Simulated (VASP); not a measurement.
# InAs in VASP: further runs, part 2 of 2

VASP 6.6.1. Earlier steps stand in the parts before.

### 3 Single point, PBE+D3(BJ)

This run uses another cell than the first one.

INCAR

```
PREC     = Accurate       # precision mode
ENCUT    = 400            # plane-wave cutoff, eV
EDIFF    = 1E-6           # SCF threshold, eV
ISMEAR   = 0              # smearing method
SIGMA    = 0.01           # smearing width, eV
LREAL    = F              # projectors in reciprocal space
LASPH    = T              # aspherical terms in the spheres
NELM     = 120            # most SCF steps
ALGO     = Normal         # electronic algorithm
ISIF     = 2              # what is computed and relaxed
LWAVE    = F              # write WAVECAR
LCHARG   = T              # write CHGCAR
LDIPOL   = T            
IDIPOL   = 3            
DIPOL    = 0.5 0.5 0.500
GGA      = PE             # functional
IVDW     = 12             # dispersion correction
LELF     = T              # ELF
LVHAR    = T            
LVACPOTAV= T            
NBANDS   = 16             # bands
GGA_COMPAT= F            
NELMDL   = -8
```

KPOINTS

```
Automatic mesh
0
Gamma
  9 9 1
```

POSCAR

```
InAs
1.0
    4.1190000000      0.0000000000      0.0000000000
   -2.0595000000      3.5671586382      0.0000000000
    0.0000000000      0.0000000000     28.0000000000
In As
1 1
Direct
    0.3333333333      0.6666666667      0.5128035714
    0.6666666667      0.3333333333      0.4871964286
```

Potentials or basis: VASP PAW PBE potentials, release 64 (In_d, As).

Started as:

```
$ cat potpaw_PBE.64/In_d/POTCAR potpaw_PBE.64/As/POTCAR > POTCAR
$ mpirun -np 1 vasp_std > vasp.out
```

OUTCAR:

```text
PREC = Accurate
   ENCUT = 400
   EDIFF = 1E-6
   ISMEAR = 0
   LREAL = F
   LASPH = T
   NELM = 120
   ISIF = 2
   GGA = PE
   IVDW = 12
   NELMDL = -8
 IVDW          = 12

 ion  position               nearest neighbor table
   1  0.333  0.667  0.513-   2 2.48   2 2.48   2 2.48
   2  0.667  0.333  0.487-   1 2.48   1 2.48   1 2.48

  LATTYP: Found a hexagonal cell.
 ALAT       =     4.1190000000
 C/A-ratio  =     6.7977664482

  Lattice vectors:

 A1 = (   4.1190000000,   0.0000000000,   0.0000000000)
[... 405 lines left out ...]

 Edisp (eV)   -0.29997

 E8    (eV) :    -0.1481

  FORCE on cell =-STRESS in cart. coord.  units (eV):
  Direction    XX          YY          ZZ          XY          YZ          ZX
  --------------------------------------------------------------------------------------
  -------------------------------------------------------------------------------------
  Total       3.66419     3.66419     0.26373    -0.00000     0.00000     0.00000
  in kB      14.26976    14.26976     1.02706    -0.00000     0.00000     0.00000
  external pressure =        9.86 kB  Pullay stress =        0.00 kB

 VOLUME and BASIS-vectors are now :
 -----------------------------------------------------------------------------
  energy-cutoff  :      400.00
  volume of cell :      411.41
      direct lattice vectors                 reciprocal lattice vectors
     4.119000000  0.000000000  0.000000000     0.242777373  0.140167582  0.000000000
    -2.059500000  3.567158638  0.000000000     0.000000000  0.280335163  0.000000000
     0.000000000  0.000000000 28.000000000     0.000000000  0.000000000  0.035714286

 POSITION                                       TOTAL-FORCE (eV/Angst)
 -----------------------------------------------------------------------------------
     -0.00000      2.37811     14.35850         0.000000     -0.000000      0.394763
      2.05950      1.18905     13.64150        -0.000000      0.000000     -0.394763
 -----------------------------------------------------------------------------------
    total drift:                               -0.000000      0.000000     -0.001014

  FREE ENERGIE OF THE ION-ELECTRON SYSTEM (eV)
  ---------------------------------------------------
  free  energy   TOTEN  =        -7.0082307017 eV

  energy  without entropy=       -7.0082307017  energy(sigma->0) =       -7.00823070

 vacuum level on the upper side and lower side of the slab         0.624         1.753
```

stdout:

```text
POSCAR found type information on POSCAR InAs
 POSCAR found :  2 types and       2 ions
 scaLAPACK will be used
 LDA part: xc-table for (Slater+PW92), standard interpolation
 POSCAR, INCAR and KPOINTS ok, starting setup
 FFT: planning ... GRIDC
 FFT: planning ... GRID_SOFT
 FFT: planning ... GRID
 WAVECAR not read
 entering main loop
 -----------------------------------------------------------------------------
|                                                                             |
|           W    W    AA    RRRRR   N    N  II  N    N   GGGG   !!!           |
|           W    W   A  A   R    R  NN   N  II  NN   N  G    G  !!!           |
|           W    W  A    A  R    R  N N  N  II  N N  N  G       !!!           |
|           W WW W  AAAAAA  RRRRR   N  N N  II  N  N N  G  GGG   !            |
|           WW  WW  A    A  R   R   N   NN  II  N   NN  G    G                |
|           W    W  A    A  R    R  N    N  II  N    N   GGGG   !!!           |
|                                                                             |
|     Did not find any points to average over, which means that no vacuum     |
|     field-free region was found. Please increase the size of  your cell     |
|     in the dimension of the dipole correction to obtain accurate            |
|     workfunction values.                                                    |
|                                                                             |
 -----------------------------------------------------------------------------
```

It took 2.4 min on 1 thread of Intel Xeon 8481C, shared host; peak memory 0.4 GiB.

What came out:

```
Free energy                : -7.0082 eV
Largest force              : 0.395 eV/Å
Band gap on the k mesh     : 1.29 eV
Dispersion energy per atom : -0.150 eV
```

Forces in eV/Å, atoms in the order of the input:
```
In   0.000  0.000  0.395
As   0.000  0.000 -0.395
```

Caveat: spin-orbit coupling is left out, which moves the levels of the heavy elements.
